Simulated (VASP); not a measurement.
# TePb (Fm-3m) in VASP: notebook

The runs below take TePb through single point, with HSE06.

Everything below comes from runs of VASP 6.6.1. Logs are shortened: lines on timing, memory, paths and dates and some standing lists are left out, and cuts for length are marked.

## Step 1: The cell of the first run

Symmetry: Fm-3m, No. 225, cubic system. The conventional cell has a = 6.797 Å, b = 6.797 Å, c = 6.797 Å, α = 90.00°, β = 90.00°, γ = 90.00°. Within 4.5 Å of Pb (site symmetry m-3m) lie 6 Te at 3.40 Å. Te (site symmetry m-3m) has 6 Pb at 3.40 Å within 4.5 Å.

## Step 2: Single point, HSE06 (strain +4.0%)

POSCAR reads:

```
TePb
1.0
    0.0000000000      3.3985503228      3.3985503228
    3.3985503228      0.0000000000      3.3985503228
    3.3985503228      3.3985503228      0.0000000000
Pb Te
1 1
Direct
    0.0000000000      0.0000000000      0.0000000000
    0.5000000000      0.5000000000      0.5000000000
```

INCAR.step1 reads:

```
SYSTEM = TePb
PREC = Accurate ; ENCUT = 520
EDIFF = 1E-5 ; ISMEAR = 0
SIGMA = 0.01 ; LREAL = .FALSE.
LASPH = .TRUE. ; NELM = 80
ALGO = Normal ; ISIF = 2
LWAVE = .TRUE. ; NBANDS = 17
GGA = PE ; KPAR = 4
```

INCAR.step2 reads:

```
SYSTEM = TePb
PREC = Accurate ; ENCUT = 520
EDIFF = 1E-6 ; ISMEAR = 0
SIGMA = 0.01 ; LREAL = .FALSE.
LASPH = .TRUE. ; NELM = 80
ALGO = Normal ; ISIF = 2
LWAVE = .FALSE. ; LCHARG = .TRUE.
GGA = PE ; LHFCALC = .TRUE.
HFSCREEN = 0.2079 ; PRECFOCK = Normal
LVHAR = .TRUE. ; NBANDS = 17
ISTART = 1 ; KPAR = 4
```

KPOINTS reads:

```
regular mesh
0
G
  6 6 6
  0 0 0
```

Potentials or basis: VASP PAW PBE potentials, release 64 (Pb_d, Te).

The run is started by

```bash
$ cat potpaw_PBE.64/Pb_d/POTCAR potpaw_PBE.64/Te/POTCAR > POTCAR
$ cp INCAR.step1 INCAR
$ mpirun -np 4 vasp_std > vasp.out
$ cp INCAR.step2 INCAR
$ mpirun -np 4 vasp_std > vasp.out
```

OUTCAR:

```text
SYSTEM = TePb
   PREC = Accurate
   ENCUT = 520
   EDIFF = 1E-6
   ISMEAR = 0
   LREAL = .FALSE.
   LASPH = .TRUE.
   NELM = 80
   ISIF = 2
   GGA = PE
   LHFCALC = .TRUE.
   HFSCREEN = 0.2079
   PRECFOCK = Normal
   ISTART = 1

 ion  position               nearest neighbor table
   1  0.000  0.000  0.000-   2 3.40   2 3.40   2 3.40   2 3.40   2 3.40   2 3.40
   2  0.500  0.500  0.500-   1 3.40   1 3.40   1 3.40   1 3.40   1 3.40   1 3.40

  LATTYP: Found a face centered cubic cell.
 ALAT       =     6.7971006456

  Lattice vectors:

 A1 = (   0.0000000000,   3.3985503228,   3.3985503228)
 A2 = (   3.3985503228,   0.0000000000,   3.3985503228)
 A3 = (   3.3985503228,   3.3985503228,   0.0000000000)

Analysis of symmetry for initial positions (statically):
=====================================================================
 Subroutine PRICEL returns:
 Original cell was already a primitive cell.

 Routine SETGRP: Setting up the symmetry group for a
 face centered cubic supercell.

 Subroutine GETGRP returns: Found 48 space group operations
 (whereof 48 operations were pure point group operations)
 out of a pool of 48 trial point group operations.

The static configuration has the point symmetry O_h .

Analysis of symmetry for dynamics (positions and initial velocities):
=====================================================================
 Subroutine PRICEL returns:
 Original cell was already a primitive cell.

 Routine SETGRP: Setting up the symmetry group for a
 face centered cubic supercell.

 Subroutine GETGRP returns: Found 48 space group operations
 (whereof 48 operations were pure point group operations)
 out of a pool of 48 trial point group operations.

The dynamic configuration has the point symmetry O_h .

 Subroutine INISYM returns: Found 48 space group operations
 (whereof 48 operations are pure point group operations),
 and found     1 'primitive' translations

----------------------------------------------------------------------------------------

                                     Primitive cell

  volume of cell :      78.5075

  direct lattice vectors                    reciprocal lattice vectors
     0.000000000  3.398550323  3.398550323    -0.147121553  0.147121553  0.147121553
     3.398550323  0.000000000  3.398550323     0.147121553 -0.147121553  0.147121553
     3.398550323  3.398550323  0.000000000     0.147121553  0.147121553 -0.147121553

  length of vectors
     4.806275959  4.806275959  4.806275959     0.254822004  0.254822004  0.254822004

  position of ions in fractional coordinates (direct lattice)
     0.000000000  0.000000000  0.000000000
     0.500000000  0.500000000  0.500000000

  ion indices of the primitive-cell ions
   primitive index   ion index
                 1           1
                 2           2

----------------------------------------------------------------------------------------

 KPOINTS: regular mesh

Automatic generation of k-mesh.
 Grid dimensions read from file:
 generate k-points for:    6    6    6

 Generating k-lattice:

  Cartesian coordinates                     Fractional coordinates (reciprocal lattice)
    -0.024520259  0.024520259  0.024520259     0.166666667  0.000000000  0.000000000
     0.024520259 -0.024520259  0.024520259     0.000000000  0.166666667  0.000000000
     0.024520259  0.024520259 -0.024520259     0.000000000  0.000000000  0.166666667

  Length of vectors
     0.042470334  0.042470334  0.042470334

  Shift w.r.t. Gamma in fractional coordinates (k-lattice)
     0.000000000  0.000000000  0.000000000

 Subroutine IBZKPT returns following result:
 ===========================================

 Found     16 irreducible k-points:

 Following reciprocal coordinates:
            Coordinates               Weight
  0.000000  0.000000  0.000000      1.000000
  0.166667  0.000000  0.000000      8.000000
  0.333333  0.000000  0.000000      8.000000
  0.500000  0.000000  0.000000      4.000000
  0.166667  0.166667  0.000000      6.000000
  0.333333  0.166667  0.000000     24.000000
[... 8 lines left out ...]
 -0.333333  0.333333  0.166667     24.000000
 -0.333333  0.500000  0.166667     12.000000
   k-points           NKPTS =     16   k-points in BZ     NKDIM =    216   number of bands    NBANDS=     17
   number of dos      NEDOS =    301   number of ions     NIONS =      2
   total plane-waves  NPLWV =  46656
   dimension x,y,z NGX =    36 NGY =   36 NGZ =   36
   dimension x,y,z NGXF=    72 NGYF=   72 NGZF=   72
   ions per type =               1   1
   NGX,Y,Z   is equivalent  to a cutoff of  12.45, 12.45, 12.45 a.u.
   NGXF,Y,Z  is equivalent  to a cutoff of  24.90, 24.90, 24.90 a.u.
 SYSTEM =  TePb
   PREC   = accura    normal or accurate (medium, high low for compatibility)
   ISTART =      1    job   : 0-new  1-cont  2-samecut
   ICHARG =      0    charge: 1-file 2-atom 10-const
   ISPIN  =      1    spin polarized calculation?
   LNONCOLLINEAR =      F non collinear calculations
   LSORBIT =      F    spin-orbit coupling
   LASPH  =      T    aspherical Exc in radial PAW
   ENCUT  =  520.0 eV  38.22 Ry    6.18 a.u.   8.94  8.94  8.94*2*pi/ulx,y,z
   NELM   =     80;   NELMIN=  2; NELMDL=  0     # of ELM steps
   EDIFF  = 0.1E-05   stopping-criterion for ELM
   LREAL  =      F    real-space projection
   EDIFFG = 0.1E-04   stopping-criterion for IOM
   NSW    =      0    number of steps for IOM
   IBRION =     -1    ionic relax: 0-MD 1-quasi-New 2-CG
   NFREE  =      0    steps in history (QN), initial steepest desc. (CG)
   ISIF   =      2    stress and relaxation
   ISYM   =      3    0-nonsym 1-usesym 2-fastsym
   POTIM  = 0.5000    time-step for ionic-motion
   TEBEG  =    0.0;   TEEND  =   0.0 temperature during run
   PSTRESS=    0.0 pullay stress
   NELECT =      20.0000    total number of electrons
   NUPDOWN=      -1.0000    fix difference up-down
   EMIN   =  10.00;   EMAX   =-10.00  energy-range for DOS
   EFERMI =   0.00;   METHOD = LEGACY
   ISMEAR =     0;   SIGMA  =   0.01  broadening in eV -4-tet -1-fermi 0-gaus
   EFERMI_NEDOS =   21; number of points for ismear=-14 and -15
   IALGO  =     38    algorithm
   IMIX   =      1    mixing-type and parameters
     AMIX     =   0.40;   BMIX     =  1.00
     AMIX_MAG =   1.60;   BMIX_MAG =  1.00
  volume/ion in A,a.u.               =      39.25       264.90
  Fermi-wavevector in a.u.,A,eV,Ry     =   1.037802  1.961161 14.653921  1.077033
  Thomas-Fermi vector in A             =   2.172257
   LORBIT       =      0    0 simple, 1 ext, 2 COOP (PROOUT), +10 PAW based schemes
   GGA     = PE    functional components
   LHFCALC =     T    Hartree Fock is set to
   PRECFOCK=normal    Normal, Fast or Accurate (Low or Medium for compatibility)
   ENCUT4O =  -1.0   cutoff for four orbital integrals eV
   NKREDX  =     1    reduce k-point grid by
   NKREDY  =     1    reduce k-point grid by
   NKREDZ  =     1    reduce k-point grid by
   AEXX    =    0.2500 exact exchange contribution
   HFSCREEN=    0.2079 screening length (either q_TF or 0.3 A-1)
   HFSCREENC=   0.2079 screening length for correlation (either q_TF or 0.3 A-1)
   ENCUTFOCK=  -1.0 apply spherical cutoff to Coloumb kernel
   IVDW    =     0    specifies the selected vdW correction
   LEPSILON=     F    determine dielectric tensor
   LRPA    =     F    only Hartree local field effects (RPA)
 non-spin polarized calculation
 Gauss-broadening in eV      SIGMA  =   0.01
  energy-cutoff  :      520.00
  volume of cell :       78.51
 maximum number of plane-waves:      2126
  NGX = 28; NGY = 28; NGZ = 28

 number of electron      20.0000005 magnetization

 Free energy of the ion-electron system (eV)
  ---------------------------------------------------
  ext. energy  EPLUGINS =         0.00000000
  ---------------------------------------------------
  free energy    TOTEN  =        -8.84095023 eV

  energy without entropy =       -8.84095023  energy(sigma->0) =       -8.84095023

 E-fermi :   3.5458     XC(G=0):  -7.2354

 val. band max:        3.4946674674   @ k =   0.5000   0.0000   0.0000
 cond. band min:       4.8858918803   @ k =   0.5000   0.0000   0.0000
 fundamental gap:      1.3912244129
 Fermi energy:         3.5457520592

 k-point     1 :       0.0000    0.0000    0.0000
  band No.  band energies     occupation
      1     -14.8753      2.00000
      2     -14.8753      2.00000
      3     -14.8701      2.00000
      4     -14.8701      2.00000
      5     -14.8701      2.00000
      6      -8.5146      2.00000
[... 9 lines left out ...]
     16      10.2169      0.00000
     17      11.1070      0.00000

 k-point     2 :       0.1667    0.0000    0.0000
  band No.  band energies     occupation
      1     -14.8773      2.00000
      2     -14.8773      2.00000
      3     -14.8697      2.00000
      4     -14.8681      2.00000
      5     -14.8681      2.00000
      6      -8.3051      2.00000
[... 9 lines left out ...]
     16      10.6988      0.00000
     17      12.6481      0.00000

 k-point     3 :       0.3333    0.0000    0.0000
  band No.  band energies     occupation
      1     -14.8818      2.00000
      2     -14.8818      2.00000
      3     -14.8688      2.00000
      4     -14.8634      2.00000
      5     -14.8634      2.00000
      6      -7.7507      2.00000
[... 9 lines left out ...]
     16      12.0103      0.00000
     17      14.5892      0.00000

 k-point     4 :       0.5000    0.0000    0.0000
  band No.  band energies     occupation
      1     -14.8841      2.00000
      2     -14.8841      2.00000
      3     -14.8685      2.00000
      4     -14.8611      2.00000
      5     -14.8611      2.00000
      6      -7.3165      2.00000
[... 9 lines left out ...]
     16      13.5823      0.00000
     17      13.5823      0.00000
[... 183 lines left out ...]
      1     -14.8918      2.00000
      2     -14.8768      2.00000
      3     -14.8698      2.00000
      4     -14.8620      2.00000
      5     -14.8603      2.00000
      6      -7.3866      2.00000
[... 9 lines left out ...]
     16      13.3497      0.00000
     17      13.5920      0.00000

 k-point    15 :      -0.3333    0.3333    0.1667
  band No.  band energies     occupation
      1     -14.8929      2.00000
      2     -14.8785      2.00000
      3     -14.8662      2.00000
      4     -14.8650      2.00000
      5     -14.8585      2.00000
      6      -7.1093      2.00000
[... 9 lines left out ...]
     16      14.5169      0.00000
     17      14.5546      0.00000

 k-point    16 :      -0.3333    0.5000    0.1667
  band No.  band energies     occupation
      1     -14.8987      2.00000
      2     -14.8746      2.00000
      3     -14.8706      2.00000
      4     -14.8614      2.00000
      5     -14.8567      2.00000
      6      -7.0675      2.00000
[... 9 lines left out ...]
     16      14.4560      0.00000
     17      15.2966      0.00000

------------------------ aborting loop because EDIFF is reached ----------------------------------------

  FORCE on cell =-STRESS in cart. coord.  units (eV):
  Direction    XX          YY          ZZ          XY          YZ          ZX
  --------------------------------------------------------------------------------------
  -------------------------------------------------------------------------------------
  Total       -2.0255116     -2.0255116     -2.0255116      0.0000000      0.0000000     -0.0000000
  in kB      -41.3365485    -41.3365485    -41.3365485      0.0000000      0.0000000     -0.0000000
  external PRESSURE =     -41.3365485 kB  Pullay stress =       0.0000000 kB

 VOLUME and BASIS-vectors are now :
 -----------------------------------------------------------------------------
  energy-cutoff  :      520.00
  volume of cell :       78.51
      direct lattice vectors                 reciprocal lattice vectors
     0.000000000  3.398550323  3.398550323    -0.147121553  0.147121553  0.147121553
     3.398550323  0.000000000  3.398550323     0.147121553 -0.147121553  0.147121553
     3.398550323  3.398550323  0.000000000     0.147121553  0.147121553 -0.147121553

 POSITION                                       TOTAL-FORCE (eV/Angst)
 -----------------------------------------------------------------------------------
      0.00000      0.00000      0.00000         0.000000     -0.000000      0.000000
      3.39855      3.39855      3.39855        -0.000000      0.000000     -0.000000
 -----------------------------------------------------------------------------------
    total drift:                               -0.000000     -0.000003     -0.000002

  FREE ENERGIE OF THE ION-ELECTRON SYSTEM (eV)
  ---------------------------------------------------
  free  energy   TOTEN  =        -8.8409502300 eV

  energy  without entropy=       -8.8409502300  energy(sigma->0) =       -8.84095023
```

It took 37 min on 4 MPI ranks of Oxide Virtual Turin-like, shared host; peak memory 0.32 GiB.

Results:

| Property | Result |
| --- | --- |
| Free energy | -8.8410 eV |
| Pressure | -4.1 GPa |
| Band gap on the k mesh | 1.39 eV |

Levels at points of the mesh, in eV from the valence-band top:
```
           k point  band 7  band 8  band 9  band 10  band 11  band 12  band 13  band 14
(0.00, 0.00, 0.00)   -6.29   -0.97   -0.97    -0.97     4.58     4.58     4.58     6.72
(0.50, 0.00, 0.00)   -8.62   -0.59   -0.59     0.00     1.39     2.03     2.03     8.97
(0.50, 0.50, 0.00)   -7.62   -3.83   -2.27    -2.27     4.37     5.72     5.72     6.74
```

Caveat: the cell differs from its parent crystal (strain +4.0%); the cell stands under tension; the structure was generated, so it needn't be the stable form of TePb; the PAW data sets were made with another functional, which shifts forces and pressure a little; spin-orbit coupling is left out, which moves the levels of the heavy elements. A k mesh can miss the band edges.

## Step 3: Single point, HSE06 (strain +3.0%)

POSCAR reads:

```
TePb
1.0
    0.0000000000      3.3658719543      3.3658719543
    3.3658719543      0.0000000000      3.3658719543
    3.3658719543      3.3658719543      0.0000000000
Pb Te
1 1
Direct
    0.0000000000      0.0000000000      0.0000000000
    0.5000000000      0.5000000000      0.5000000000
```

INCAR.step1 reads:

```
SYSTEM = TePb
  PREC = Accurate
  ENCUT = 520
  EDIFF = 1E-5
  ISMEAR = 0
  SIGMA = 0.01
  LREAL = .FALSE.
  LASPH = .TRUE.
  NELM = 100
  ALGO = Normal
  ISIF = 2
  LWAVE = .TRUE.
  LCHARG = .FALSE.
  NBANDS = 17
  GGA = PE
  KPAR = 4
```

INCAR.step2 reads:

```
SYSTEM = TePb
  PREC = Accurate
  ENCUT = 520
  EDIFF = 1E-6
  ISMEAR = 0
  SIGMA = 0.01
  LREAL = .FALSE.
  LASPH = .TRUE.
  NELM = 100
  ALGO = Normal
  ISIF = 2
  LWAVE = .FALSE.
  LCHARG = .FALSE.
  GGA = PE
  LHFCALC = .TRUE.
  HFSCREEN = 0.2079
  PRECFOCK = Normal
  NBANDS = 17
  ISTART = 1
  KPAR = 4
```

KPOINTS is that of step 2.

Potentials or basis: VASP PAW PBE potentials, release 64 (Pb_d, Te).

The run is started by

```bash
$ cat potpaw_PBE.64/Pb_d/POTCAR potpaw_PBE.64/Te/POTCAR > POTCAR
$ cp INCAR.step1 INCAR
$ mpirun -np 4 vasp_std > vasp.out
$ cp INCAR.step2 INCAR
$ mpirun -np 4 vasp_std > vasp.out
```

Run time: 29 min. Hardware: 4 MPI ranks of Oxide Virtual Turin-like, shared host; peak memory 0.31 GiB.

The run converged. Its results:

```
Free energy            : -8.8933 eV
Pressure               : -3.4 GPa
Band gap on the k mesh : 1.34 eV
```

Levels at points of the mesh, in eV from the valence-band top:
```tsv
k point	band 7	band 8	band 9	band 10	band 11	band 12	band 13	band 14
(0.00, 0.00, 0.00)	-6.22	-1.08	-1.08	-1.08	4.62	4.62	4.62	6.67
(0.50, 0.00, 0.00)	-8.74	-0.68	-0.68	0.00	1.34	1.97	1.97	9.01
(0.50, 0.50, 0.00)	-7.65	-4.05	-2.43	-2.43	4.26	5.83	5.83	6.91
```

Caveat: the cell differs from its parent crystal (strain +3.0%); the cell stands under tension; the structure was generated, so it needn't be the stable form of TePb; the PAW data sets were made with another functional, which shifts forces and pressure a little; spin-orbit coupling is left out, which moves the levels of the heavy elements. A k mesh can miss the band edges.
